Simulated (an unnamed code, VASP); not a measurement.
AlGaN2: VASP beside the unnamed code

```xyz
4
Lattice="2.9595 0.0000 0.0000 0.0000 2.9595 0.0000 0.0000 0.0000 4.4939" Properties=species:S:1:pos:R:3 pbc="T T T"
Al    1.4798    1.4798    2.2470
Ga    0.0000    0.0000    0.0000
N     1.4798    0.0000    3.3257
N     0.0000    1.4798    1.1682
```

Change from the starting cell: strain -0.050 along x and y, +0.025 along z, atoms carried along.

Alike in both runs: task single point; functional LDA; k mesh 8 × 8 × 6; occupations gaussian, width 0.05 eV; no spin polarisation.

```csv
,VASP,unnamed code
version,VASP 6.6.1,unnamed code
potentials or method,"VASP PAW LDA potentials, release 64 (Al, Ga_d, N_h)","scalar-relativistic, plane waves, PAW"
plane-wave cutoff (eV),1330,420
valence electrons in the cell,26,26
```

|  | VASP | unnamed code | unnamed code less VASP |
| --- | --- | --- | --- |
| gap on the k mesh at the Fermi level (eV) | 3.00 | 3.01 | +0.017 |
| least direct gap on the mesh (eV) | 3.51 | 3.49 | -0.014 |
| pressure (GPa) | 19.6 | 18.4 | -1.12 |
| traceless stress, the component that is largest in VASP (GPa) | -7.78 | -7.88 | -0.096 |
| rms of the force components (eV/Å) | 0.033 | 0.045 | +0.0118 |

LDA's correlation is that of Perdew and Zunger in VASP and of Perdew and Wang (1992) in the unnamed code. Atom by atom the forces differ by 0.012 eV/Å (rms over components).

How long it took:

|  | VASP | unnamed code |
| --- | --- | --- |
| wall time | not given | 1.3 s |
| run on | 1 core | 2 threads |
| processor | Intel Xeon Platinum 8375C (Ice Lake) | Intel Xeon Platinum 8375C (Ice Lake) |
| launch command | `mpirun -np 1 vasp_std > vasp.out` | `dft run input.yaml --threads 2 --pin off --max-ram 5120MiB --backend cpu --events-out ev --progress --plain --runs-dir out` |

Each time is that of a single run on a host shared with other jobs, which can slow it. A time includes anything else that the run computed. The unnamed code was a development build. These times show the scale of the cost.
